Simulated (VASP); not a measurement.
Wanted: the native input for a VASP 6.6.1 run.

```
Task                   : single point
Functional             : PBE
Dispersion             : D3(BJ)
Potentials or basis    : VASP PAW PBE potentials, release 64 (Ta_pv, N, H)
Cutoff                 : 520 eV
k mesh                 : 9 × 9 × 1
Occupations            : gaussian, width 0.1 eV
Spin                   : collinear spin
Starting moments       : [0.0, 0.0, 0.0, 1.0] μB
Dipole correction      : yes
Further INCAR settings : ALGO = Normal; EDIFF = 1e-06; NBANDS = 26; NELMDL = -8
```

The structure of Ta2HN lies in POSCAR:

```
Ta2HN
1.0
    3.0708588097      0.0000000000      0.0000000000
   -1.5354294049      2.6594417407      0.0000000000
    0.0000000000      0.0000000000     19.3570194332
Ta N H
2 1 1
Direct
    0.3333333333      0.6666666667      0.3284090020
    0.6666666667      0.3333333333      0.2066433840
    0.0000000000      0.0000000000      0.2675261930
    0.8888888889      0.1111111111      0.4193320909
```

The input as run:

INCAR

```
  PREC = Accurate
  ENCUT = 520
  EDIFF = 1E-6
  ISMEAR = 0
  SIGMA = 0.1
  LREAL = False
  LASPH = True
  NELM = 200
  ALGO = Normal
  ISIF = 2
  LWAVE = False
  LCHARG = True
  ISPIN = 2
  MAGMOM = 0 0 0 1
  LORBIT = 11
  LMAXMIX = 4
  LDIPOL = True
  IDIPOL = 3
  DIPOL = 0.5 0.5 0.305
  GGA = PE
  IVDW = 12
  LELF = True
  LVHAR = True
  LVACPOTAV = True
  NBANDS = 26
  GGA_COMPAT = False
  NELMDL = -8
```

KPOINTS

```
regular mesh
0
Gamma
  9 9 1
```

Potentials or basis: VASP PAW PBE potentials, release 64 (Ta_pv, N, H).

The run is started by

```sh
$ cat potpaw_PBE.64/Ta_pv/POTCAR potpaw_PBE.64/N/POTCAR potpaw_PBE.64/H/POTCAR > POTCAR
$ mpirun -np 1 vasp_std > vasp.out
```

It gave:

```
Largest force                                         : 2.299 eV/Å
Band gap on the k mesh                                : zero (filled and empty bands overlap)
Net moment                                            : 0.00 μB per cell
Valence electrons inside the program's atomic spheres : Ta 8.88, 8.86; N 3.78; H 0.44
Dispersion energy per atom                            : -0.239 eV
```

Caveat: spin-orbit coupling is left out, which moves the levels of the heavy elements.

Wall time 8.5 min on 1 thread of Oxide Virtual Turin-like Processor (shared host), peak memory 0.4 GiB.
